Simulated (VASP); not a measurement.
Here is a VASP 6.6.1 calculation.

INCAR

```
PREC     = Accurate       # precision mode
ENCUT    = 520            # plane-wave cutoff, eV
EDIFF    = 1E-6           # SCF threshold, eV
ISMEAR   = -1             # smearing method
SIGMA    = 0.2361         # smearing width, eV
LREAL    = False          # projectors in reciprocal space
LASPH    = True           # aspherical terms in the spheres
NELM     = 120            # most SCF steps
ALGO     = Normal         # electronic algorithm
ISIF     = 2              # what is computed and relaxed
LWAVE    = False          # write WAVECAR
LCHARG   = False          # write CHGCAR
GGA      = PE             # functional
ISYM     = 0            
NBANDS   = 97             # bands
GGA_COMPAT= False
```

KPOINTS

```
regular mesh
0
Gamma
  1 1 1
```

POSCAR

```
Si3W4N4O12
1.0
    6.6677700000      0.1963220000      0.2687630000
    0.1963220000      6.6521510000     -0.1985320000
    0.2687630000     -0.1985320000      6.6024120000
Si N W O
3 4 4 12
Direct
    0.6938832268      0.3997406169      0.5933828677
    0.3676743390      0.1143279955      0.4890478672
    0.6094685452      0.2097712951      0.0430833035
    0.2448923607      1.0372835026      0.7377261466
    0.6210134458      0.8413952688      0.9581779278
    0.2412918989      0.5623663503      0.8595127632
    0.7043392280      0.4412240776      0.0005917193
    0.3044157120      0.7516648895      0.6867600589
    0.1281987341      0.5334554228      0.2830236731
    0.6502847709      0.6875720412      0.1885199782
    0.1162980102      0.3143457791      0.8801978874
    0.1881164151      0.2290158987      0.4163748418
    0.6877886611      0.9672711318     -0.1798618250
    0.5569899852      0.2162934908      0.5349684146
    0.9250275244      0.3621762686      0.6869697629
    0.5799336123      0.6124772535      0.6436388151
    0.8572331165      0.4953424494      0.3973691407
    0.3650920887      0.1440772223      0.0601920471
    0.4115119810     -0.1273785295      0.3691578307
    0.0828042937      0.6660678264      0.5425123496
    0.9817956197      0.6896952745      0.1133982923
    0.7453311502      0.0680971760      0.1707613873
    0.3932081530      0.5247340653      0.2423571417
```

Potentials or basis: VASP PAW PBE potentials, release 64 (Si, N, W_sv, O).

Command:

```sh
$ cat potpaw_PBE.64/Si/POTCAR potpaw_PBE.64/N/POTCAR potpaw_PBE.64/W_sv/POTCAR potpaw_PBE.64/O/POTCAR > POTCAR
$ mpirun -np 1 vasp_gam > vasp.out
```

Problem. Estimate the pressure.

Solution. -2.0 GPa.

Problem. Estimate the largest force.

Solution. 6.260 eV/Å.

Forces on the atoms (eV/Å):
```
Si   4.851  0.731 -1.025
Si  -2.400 -5.781  0.031
Si  -1.861 -1.638  0.133
N    0.589  0.406 -0.744
N    1.085  0.028 -0.736
N   -0.380 -3.039  1.590
N   -0.580  0.249  0.477
W    0.680  0.615 -2.421
W   -2.926 -1.216 -1.635
W    1.357 -0.426 -3.143
W    0.334 -1.060 -0.142
O   -3.039  4.236 -2.325
O   -1.429 -1.840  2.242
O    4.918  2.916  1.484
O   -0.867 -1.640  2.149
O   -2.081  1.896 -0.209
O   -5.482 -1.579 -1.537
O    1.008  2.820 -1.175
O    1.057  0.616  1.830
O    2.180  2.146  1.792
O    0.166  0.113  1.383
O    0.521  0.177  1.950
O    2.299  1.273  0.031
```

Caveat: the k points lie up to 0.96 Å⁻¹ apart, too coarse for converged energies, forces and pressures; the atoms stand as in a frame of molecular dynamics.

The PBE single point behind this (23 atoms in its input) needed 54 s of wall time on one MPI rank of Intel Xeon (Emerald Rapids). The host was shared with other jobs.
